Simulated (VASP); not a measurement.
A run of VASP 6.6.1:

The input INCAR:

```
SYSTEM = ZnAg
PREC = Accurate
ENCUT = 520
EDIFF = 1E-7
ISMEAR = -4
SIGMA = 0.1
LREAL = .FALSE.
LASPH = .TRUE.
NELM = 100
ALGO = Normal
ISIF = 2
LWAVE = .FALSE.
LCHARG = .FALSE.
GGA = PS
NBANDS = 18
```

The input KPOINTS:

```
regular mesh
0
G
  10 10 10
  0 0 0
```

The input POSCAR:

```
ZnAg
1.0
    3.1560000000      0.0000000000      0.0000000000
    0.0000000000      3.1560000000      0.0000000000
    0.0000000000      0.0000000000      3.1560000000
Zn Ag
1 1
Direct
    0.4400000000      0.4400000000      0.4400000000
    0.0600000000      0.0600000000      0.0600000000
```

Potentials or basis: VASP PAW PBE potentials, release 64 (Zn, Ag).

Command:

```sh
$ cat potpaw_PBE.64/Zn/POTCAR potpaw_PBE.64/Ag/POTCAR > POTCAR
$ mpirun -np 1 vasp_std > vasp.out
```

Hardware: 1 thread of Intel(R) Xeon(R) 6975P-C (Granite Rapids), with other jobs on the host.

Q: How long does it take, and how much memory?

A: Wall time 16 s on 1 thread of Intel(R) Xeon(R) 6975P-C (Granite Rapids) (shared host), peak memory 0.19 GiB. Counts: scf iterations 13, k points 116.
